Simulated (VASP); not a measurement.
Here is a VASP 6.6.1 calculation.

Contents of INCAR:

```
PREC = Accurate
ENCUT = 520
EDIFF = 1E-6
ISMEAR = 0
SIGMA = 0.03
LREAL = F
LASPH = T
NELM = 120
ALGO = Normal
ISIF = 2
LWAVE = F
LCHARG = F
GGA = PE
NBANDS = 42
GGA_COMPAT = F
```

The input KPOINTS:

```
regular mesh
0
Gamma
  8 8 4
```

File POSCAR:

```
CaYNO
1.0
    3.4158421137      0.0000000000      0.0000000000
    0.0000000000      3.4158421137      0.0000000000
    0.0000000000      0.0000000000      9.7189758010
Ca O Y N
2 2 2 2
Direct
    0.0000000000      0.0000000000      0.0000000000
    0.5000000000      0.5000000000      0.2485205418
    0.5000000000      0.5000000000      0.0000000000
    0.0000000000      0.0000000000      0.2485205418
    0.0000000000      0.0000000000      0.4970035147
    0.5000000000      0.5000000000      0.7515170272
    0.5000000000      0.5000000000      0.4970035147
    0.0000000000      0.0000000000      0.7515170272
```

Potentials or basis: VASP PAW PBE potentials, release 64 (Ca_sv, O, Y_sv, N).

Run with:

```sh
$ cat potpaw_PBE.64/Ca_sv/POTCAR potpaw_PBE.64/O/POTCAR potpaw_PBE.64/Y_sv/POTCAR potpaw_PBE.64/N/POTCAR > POTCAR
$ mpirun -np 1 vasp_std > vasp.out
```

Task: Predict the largest force.

Result: 0.425 eV/Å.

Task: Estimate the band gap on the k mesh.

Result: 0.64 eV.

Task: Predict the pressure.

Result: 3.1 GPa.

Stress tensor (GPa, compression positive):
```
3.46 0.00 0.00
0.00 3.46 0.00
0.00 0.00 2.24
```

Caveat: the cell stands under pressure; semilocal functionals underestimate gaps, and a narrow one can read as zero. A k mesh can miss the band edges.

Timing: the PBE single point behind this (8 atoms in its input) needed 5.9 min of wall time on one MPI rank of Intel Xeon 8259CL. The host was shared, so the time is rough.
